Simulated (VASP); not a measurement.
Crystal: ZrS2.

```
Zr S
1.0
     1.69593    1.02906    6.17279
    -1.69593    1.02906    6.17279
     0.00000   -2.05812    6.17279
Zr S
1 2
Cartesian
  0.0000 0.0178 -0.0023
  0.0000 -0.0138 7.7601
  0.0000 -0.0040 4.5878
```

This cell differs from its parent crystal: uniaxial x strain -4.8%.

Base run:

| Item | Value |
| --- | --- |
| Program | VASP 6.6.1 |
| Functional | PBE |
| Potentials or basis | VASP PAW PBE potentials, release 64 (Zr_sv, S) |
| Cutoff | 520 eV |
| k mesh | 8 × 8 × 8 |
| Occupations | fermi-dirac, width 0.02 eV |
| Spin | no spin polarisation |

Its results: band gap on the k mesh 0.11 eV (least direct gap 0.95 eV); pressure 5.0 GPa; largest force 0.073 eV/Å.

Task: The run is repeated on the same cell with these changes: functional from PBE to r2SCAN. What comes out?

Result: Band gap on the k mesh 0.37 eV (least direct gap 1.26 eV); pressure 4.7 GPa; largest force 0.054 eV/Å.

Caveats: the cell stands under pressure; the PAW data sets were made with another functional, which shifts forces and pressure a little (at least some runs).

A k mesh can miss the band edges.

Wall time of the runs with 3 atoms in the input: PBE single point, 5.6 min; r2SCAN single point, 17 min. They ran on one MPI rank of Intel Xeon Platinum 8488C (Sapphire Rapids). Launch command: `mpirun -np 1 vasp_std > vasp.out`. This isn't a like-for-like benchmark. The hosts were shared, so the times are rough.
